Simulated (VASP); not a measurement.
Wanted: the native input for a VASP 6.6.1 run.

| Quantity | Value |
| --- | --- |
| Task | single point |
| Functional | PBE |
| Potentials or basis | VASP PAW PBE potentials, release 64 (Cu, Bi_d, S) |
| Cutoff | 520 eV |
| k mesh | 12 × 12 × 4 |
| Occupations | gaussian, width 0.1 eV |
| Spin | no spin polarisation |
| Dipole correction | no |
| Further INCAR settings | ALGO = Normal; EDIFF = 1e-07; NBANDS = 49 |

The structure of Cu4Bi2S lies in POSCAR:

```
Cu4Bi2S
1.0
    4.1185588705      0.0000000000      0.0000000000
   -2.0592794352      3.5667766089      0.0000000000
    0.0000000000      0.0000000000      9.1368621223
Cu Bi S
4 2 1
Direct
    0.3333333333      0.6666666667      0.9579231174
    0.6666666667      0.3333333333      0.0420768826
    0.0000000000      0.0000000000      0.1296081480
    0.0000000000      0.0000000000      0.8703918520
    0.3333333333      0.6666666667      0.2879454236
    0.6666666667      0.3333333333      0.7120545764
    0.0000000000      0.0000000000      0.5000000000
```

The cell was generated, and may not be a known phase.

The input as run:

INCAR

```
SYSTEM = Cu4Bi2S
PREC = Accurate
ENCUT = 520
EDIFF = 1E-7
ISMEAR = 0
SIGMA = 0.1
LREAL = .FALSE.
LASPH = .TRUE.
NELM = 60
ALGO = Normal
ISIF = 2
LWAVE = .FALSE.
LCHARG = .FALSE.
GGA = PE
NBANDS = 49
```

KPOINTS

```
Automatic mesh
0
G
  12 12 4
  0 0 0
```

Potentials or basis: VASP PAW PBE potentials, release 64 (Cu, Bi_d, S).

Launch:

```console
$ cat potpaw_PBE.64/Cu/POTCAR potpaw_PBE.64/Bi_d/POTCAR potpaw_PBE.64/S/POTCAR > POTCAR
$ mpirun -np 1 vasp_std > vasp.out
```

It gave:

- Pressure: 0.1 GPa
- Largest force: 0.018 eV/Å
- Band gap on the k mesh: zero (bands 40 and 41 overlap by 2.18 eV)

Caveat: spin-orbit coupling is left out, which moves the levels of the heavy elements.

Wall time 12 min on 1 thread of Oxide Virtual Turin-like Processor, on a shared host, peak memory 0.48 GiB.
